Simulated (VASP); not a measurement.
# ZrB2 (P-1) in VASP: single point with PBE

Aim: the single point of ZrB2 with PBE.

All numbers are computed with VASP 6.6.1; they aren't measurements. Logs are shortened: lines on timing, memory, paths and dates and some standing lists are left out, and cuts for length are marked.

### 1 The cell of the first run

The typed cell holds 6 atoms: a = 4.752 Å, b = 3.176 Å, c = 4.750 Å, α = 70.50°, β = 96.29°, γ = 70.49°.

### 2 Single point, PBE

Contents of INCAR:

```
SYSTEM = ZrB2
PREC     = Accurate       ! precision mode
ENCUT    = 500            ! plane-wave cutoff, eV
EDIFF    = 1E-6           ! SCF threshold, eV
ISMEAR   = -1             ! smearing method
SIGMA    = 0.1087         ! smearing width, eV
LREAL    = .FALSE.        ! projectors in reciprocal space
LASPH    = .TRUE.         ! aspherical terms in the spheres
NELM     = 120            ! most SCF steps
ALGO     = Normal         ! electronic algorithm
ISIF     = 2              ! what is computed and relaxed
LWAVE    = .FALSE.        ! write WAVECAR
LCHARG   = .TRUE.         ! write CHGCAR
GGA      = PE             ! functional
LELF     = .TRUE.         ! ELF
LVHAR    = .TRUE.       
NBANDS   = 27             ! bands
GGA_COMPAT= .FALSE.
```

Contents of KPOINTS:

```
Automatic mesh
0
Gamma
  4 6 4
  0.5 0 0
```

Contents of POSCAR:

```
ZrB2
1.0
    1.5832460220      2.7470241354     -3.5392520551
   -1.5890620612      2.7501434861     -0.0003082877
    1.5828409578      2.7459349799      3.5382821053
Zr B
2 4
Direct
    0.0135784840      0.9813225482      0.0048279421
    0.5135788343      0.9813228243      0.5048283263
    0.4301288572      0.3147844561      0.9216531066
    0.9301291056      0.3147843060      0.4216531235
    0.0970283066      0.6478610550      0.5880031087
    0.5970284123      0.6478608105      0.0880033928
```

Potentials or basis: VASP PAW PBE potentials, release 64 (Zr_sv, B).

Launch:

```bash
cat potpaw_PBE.64/Zr_sv/POTCAR potpaw_PBE.64/B/POTCAR > POTCAR
mpirun -np 1 vasp_std > vasp.out
```

OUTCAR:

```text
SYSTEM = ZrB2
   PREC = Accurate
   ENCUT = 500
   EDIFF = 1E-6
   ISMEAR = -1
   LREAL = .FALSE.
   LASPH = .TRUE.
   NELM = 120
   ISIF = 2
   GGA = PE

 ion  position               nearest neighbor table
   1  0.014  0.981  0.005-   4 2.54   5 2.54   3 2.55   6 2.55   3 2.55   6 2.55   6 2.55   3 2.55
                             5 2.55   4 2.55   4 2.55   5 2.55   2 3.17   2 3.17   2 3.17   2 3.17
   2  0.514  0.981  0.505-   6 2.54   3 2.54   5 2.55   4 2.55   5 2.55   4 2.55   4 2.55   5 2.55
                             3 2.55   6 2.55   6 2.55   3 2.55   1 3.17   1 3.17   1 3.17   1 3.17
   3  0.430  0.315  0.922-   5 1.83   6 1.83   6 1.83   2 2.54   1 2.55   1 2.55   1 2.55   2 2.55
                             2 2.55
   4  0.930  0.315  0.422-   6 1.83   5 1.83   5 1.83   1 2.54   2 2.55   2 2.55   2 2.55   1 2.55
                             1 2.55
   5  0.097  0.648  0.588-   3 1.83   4 1.83   4 1.83   1 2.54   2 2.55   2 2.55   2 2.55   1 2.55
                             1 2.55
   6  0.597  0.648  0.088-   4 1.83   3 1.83   3 1.83   2 2.54   1 2.55   1 2.55   1 2.55   2 2.55
                             2 2.55

  LATTYP: Found a triclinic cell.
 ALAT       =     4.7526488713
 B/A-ratio  =     1.1550376060
 C/A-ratio  =     0.6683063369
 COS(alpha) =     0.0007507632
 COS(beta)  =     0.3344365849
 COS(gamma) =     0.5779535858

  Lattice vectors:

 A1 = (   3.1723080832,  -0.0031193507,  -3.5389437674)
 A2 = (   4.7551490410,   2.7428156292,  -0.0006616621)
 A3 = (   1.5890620612,  -2.7501434861,   0.0003082877)

Analysis of symmetry for initial positions (statically):
=====================================================================
 Subroutine PRICEL returns following result:

  LATTYP: Found a triclinic cell.
 ALAT       =     5.4894922032
 B/A-ratio  =     0.5778509697
 C/A-ratio  =     0.6446437809
 COS(alpha) =     0.0001129210
 COS(beta)  =     0.0002475251
 COS(gamma) =     0.8656504999

  Lattice vectors:

 A1 = (   4.7551504890,   2.7428211824,  -0.0006614231)
 A2 = (   3.1721062751,  -0.0036611519,  -0.0001765677)
 A3 = (   0.0002032561,   0.0005473543,  -3.5387669607)

   2 primitive cells build up your supercell.

 Routine SETGRP: Setting up the symmetry group for a
 triclinic supercell.

 Subroutine GETGRP returns: Found  2 space group operations
 (whereof  1 operations were pure point group operations)
 out of a pool of  2 trial point group operations.

The static configuration has the point symmetry C_1 .
 The point group associated with its full space group is S_2 .

Analysis of symmetry for dynamics (positions and initial velocities):
=====================================================================
 Subroutine PRICEL returns following result:

  LATTYP: Found a triclinic cell.
 ALAT       =     5.4894922032
 B/A-ratio  =     0.5778509697
 C/A-ratio  =     0.6446437809
 COS(alpha) =     0.0001129210
 COS(beta)  =     0.0002475251
 COS(gamma) =     0.8656504999

  Lattice vectors:

 A1 = (   4.7551504890,   2.7428211824,  -0.0006614231)
 A2 = (   3.1721062751,  -0.0036611519,  -0.0001765677)
 A3 = (   0.0002032561,   0.0005473543,  -3.5387669607)

   2 primitive cells build up your supercell.

 Routine SETGRP: Setting up the symmetry group for a
 triclinic supercell.

 Subroutine GETGRP returns: Found  2 space group operations
 (whereof  1 operations were pure point group operations)
 out of a pool of  2 trial point group operations.

The dynamic configuration has the point symmetry C_1 .
 The point group associated with its full space group is S_2 .

 Subroutine INISYM returns: Found  2 space group operations
 (whereof  1 operations are pure point group operations),
 and found     2 'primitive' translations

----------------------------------------------------------------------------------------

                                     Primitive cell

  volume of cell :      30.8507

  direct lattice vectors                    reciprocal lattice vectors
     4.755150489  2.742821182 -0.000661423     0.000419960  0.363860055  0.000056304
     3.172106275 -0.003661152 -0.000176568     0.314618410 -0.545444938 -0.000066295
     0.000203256  0.000547354 -3.538766961    -0.000015776 -0.000040793 -0.282584312

  length of vectors
     5.489492203  3.172108393  3.538767009     0.363860301  0.629678432  0.282584315

  position of ions in fractional coordinates (direct lattice)
     0.999728947  0.018948512  0.008750543
     0.666565551  0.018650231  0.508475780
     0.332891409  0.019248110  0.509025060

  ion indices of the primitive-cell ions
   primitive index   ion index
                 1           1
                 2           3
                 3           6

----------------------------------------------------------------------------------------

 KPOINTS: Automatic mesh

Automatic generation of k-mesh.
 Grid dimensions read from file:
 generate k-points for:    4    6    4

 Generating k-lattice:

  Cartesian coordinates                     Fractional coordinates (reciprocal lattice)
     0.039430347  0.022779313 -0.035317275     0.250000000 -0.000000000  0.000000000
    -0.052506380  0.030264156  0.000001652    -0.000000000  0.166666667 -0.000000000
     0.039434293  0.022789513  0.035328801     0.000000000  0.000000000  0.250000000

  Length of vectors
     0.057627765  0.060603953  0.057641561

  Shift w.r.t. Gamma in fractional coordinates (k-lattice)
     0.500000000  0.000000000  0.000000000

 Subroutine IBZKPT returns following result:
 ===========================================

 Found     48 irreducible k-points:

 Following reciprocal coordinates:
            Coordinates               Weight
  0.125000 -0.000000  0.000000      2.000000
  0.375000  0.000000  0.000000      2.000000
  0.125000  0.166667  0.000000      2.000000
  0.375000  0.166667  0.000000      2.000000
 -0.375000  0.166667  0.000000      2.000000
 -0.125000  0.166667  0.000000      2.000000
[... 16 lines left out ...]
 -0.375000  0.333333  0.250000      2.000000
 -0.125000  0.333333  0.250000      2.000000
 [... further k-points ...]
   k-points           NKPTS =     48   k-points in BZ     NKDIM =     48   number of bands    NBANDS=     27
   number of dos      NEDOS =    301   number of ions     NIONS =      6
   total plane-waves  NPLWV =  31104
   dimension x,y,z NGX =    36 NGY =   24 NGZ =   36
   dimension x,y,z NGXF=    72 NGYF=   48 NGZF=   72
   ions per type =               2   4
   NGX,Y,Z   is equivalent  to a cutoff of  12.60, 12.56, 12.60 a.u.
   NGXF,Y,Z  is equivalent  to a cutoff of  25.19, 25.12, 25.20 a.u.
 SYSTEM =  ZrB2
   PREC   = accura    normal or accurate (medium, high low for compatibility)
   ISTART =      0    job   : 0-new  1-cont  2-samecut
   ICHARG =      2    charge: 1-file 2-atom 10-const
   ISPIN  =      1    spin polarized calculation?
   LNONCOLLINEAR =      F non collinear calculations
   LSORBIT =      F    spin-orbit coupling
   LASPH  =      T    aspherical Exc in radial PAW
   ENCUT  =  500.0 eV  36.75 Ry    6.06 a.u.   8.66  5.79  8.66*2*pi/ulx,y,z
   NELM   =    120;   NELMIN=  2; NELMDL= -5     # of ELM steps
   EDIFF  = 0.1E-05   stopping-criterion for ELM
   LREAL  =      F    real-space projection
   EDIFFG = 0.1E-04   stopping-criterion for IOM
   NSW    =      0    number of steps for IOM
   IBRION =     -1    ionic relax: 0-MD 1-quasi-New 2-CG
   NFREE  =      0    steps in history (QN), initial steepest desc. (CG)
   ISIF   =      2    stress and relaxation
   ISYM   =      2    0-nonsym 1-usesym 2-fastsym
   POTIM  = 0.5000    time-step for ionic-motion
   TEBEG  =    0.0;   TEEND  =   0.0 temperature during run
   PSTRESS=    0.0 pullay stress
   NELECT =      36.0000    total number of electrons
   NUPDOWN=      -1.0000    fix difference up-down
   EMIN   =  10.00;   EMAX   =-10.00  energy-range for DOS
   EFERMI =   0.00;   METHOD = LEGACY
   ISMEAR =    -1;   SIGMA  =   0.11  broadening in eV -4-tet -1-fermi 0-gaus
   EFERMI_NEDOS =   21; number of points for ismear=-14 and -15
   IALGO  =     38    algorithm
   IMIX   =      4    mixing-type and parameters
     AMIX     =   0.40;   BMIX     =  1.00
     AMIX_MAG =   1.60;   BMIX_MAG =  1.00
  volume/ion in A,a.u.               =      10.28        69.40
  Fermi-wavevector in a.u.,A,eV,Ry     =   1.367972  2.585093 25.461241  1.871348
  Thomas-Fermi vector in A             =   2.493978
   LORBIT       =      0    0 simple, 1 ext, 2 COOP (PROOUT), +10 PAW based schemes
   GGA     = PE    functional components
   LHFCALC =     F    Hartree Fock is set to
   AEXX    =    0.0000 exact exchange contribution
   IVDW    =     0    specifies the selected vdW correction
   LEPSILON=     F    determine dielectric tensor
   LRPA    =     F    only Hartree local field effects (RPA)
 non-spin polarized calculation
  energy-cutoff  :      500.00
  volume of cell :       61.70
 maximum number of plane-waves:      1579
   NGX = 17   NGY = 11   NGZ = 17

 number of electron      36.0000000 magnetization

 Free energy of the ion-electron system (eV)
  ---------------------------------------------------
  ext. energy  EPLUGINS =         0.00000000
  ---------------------------------------------------
  free energy    TOTEN  =       -49.96165314 eV

  energy without entropy =      -49.93867390  energy(sigma->0) =      -49.95016352

 E-fermi :  10.4533     XC(G=0): -12.4274

 val. band max:       10.3625546804   @ k =  -0.3750  -0.1667   0.2500
 cond. band min:      10.4863983608   @ k =   0.3750   0.3333   0.0000
 fundamental gap:      0.1238436804
 Fermi energy:        10.4533200971

 k-point     1 :       0.1250   -0.0000    0.0000
  band No.  band energies     occupation
      1     -38.1483      2.00000
      2     -38.0254      2.00000
      3     -16.6243      2.00000
      4     -16.4545      2.00000
      5     -16.3491      2.00000
      6     -15.9580      2.00000
[... 19 lines left out ...]
     26      15.7078      0.00000
     27      16.2121      0.00000
[... 661 lines left out ...]
 k-point    24 :      -0.1250    0.3333    0.2500
  band No.  band energies     occupation
      1     -38.0709      2.00000
      2     -38.0180      2.00000
      3     -16.5303      2.00000
      4     -16.4017      2.00000
      5     -16.3535      2.00000
      6     -16.3220      2.00000
[... 19 lines left out ...]
     26      16.7099      0.00000
     27      16.8151      0.00000

 [... further k-points ...]

------------------------ aborting loop because EDIFF is reached ----------------------------------------

  FORCE on cell =-STRESS in cart. coord.  units (eV):
  Direction    XX          YY          ZZ          XY          YZ          ZX
  --------------------------------------------------------------------------------------
  -------------------------------------------------------------------------------------
  Total        0.0533615      0.0523677      0.0811303     -0.0014794      0.0014058      0.0002022
  in kB        1.3856189      1.3598135      2.1066796     -0.0384157      0.0365041      0.0052504
  external PRESSURE =       1.6173707 kB  Pullay stress =       0.0000000 kB

 VOLUME and BASIS-vectors are now :
 -----------------------------------------------------------------------------
  energy-cutoff  :      500.00
  volume of cell :       61.70
      direct lattice vectors                 reciprocal lattice vectors
     1.583246022  2.747024135 -3.539252055     0.157721387  0.091117253 -0.141269099
    -1.589062061  2.750143486 -0.000308288    -0.315038282  0.181584933  0.000009914
     1.582840958  2.745934980  3.538282105     0.157737174  0.091158053  0.141315203

 POSITION                                       TOTAL-FORCE (eV/Angst)
 -----------------------------------------------------------------------------------
     -1.53024      2.74934     -0.03128        -0.000000      0.000000      0.000000
      0.05280      5.49582     -0.03176         0.000000     -0.000000     -0.000000
      1.63962      4.57808      1.73864         0.000190     -0.000584     -0.000405
      1.63982      4.57862     -1.80013         0.000190     -0.000584     -0.000405
      0.05484      3.66287      1.73691        -0.000190      0.000584      0.000405
      0.05505      3.66341     -1.80185        -0.000190      0.000584      0.000405
 -----------------------------------------------------------------------------------
    total drift:                               -0.001279     -0.004844     -0.000233

  FREE ENERGIE OF THE ION-ELECTRON SYSTEM (eV)
  ---------------------------------------------------
  free  energy   TOTEN  =       -49.9616531431 eV

  energy  without entropy=      -49.9386739003  energy(sigma->0) =      -49.95016352
```

Wall time 54 s (1 thread of Intel Xeon (Emerald Rapids), shared host); peak memory 0.21 GiB.

Results:

| Item | Value |
| --- | --- |
| Free energy | -49.9617 eV |
| Pressure | 0.2 GPa |
| Band gap on the k mesh | zero (bands 18 and 19 overlap by 0.64 eV) |

Caveat: the k points lie up to 0.38 Å⁻¹ apart, too coarse for converged energies and pressures of a metal.

The gap in the log of VASP goes by the Fermi energy; the results here count the filled bands.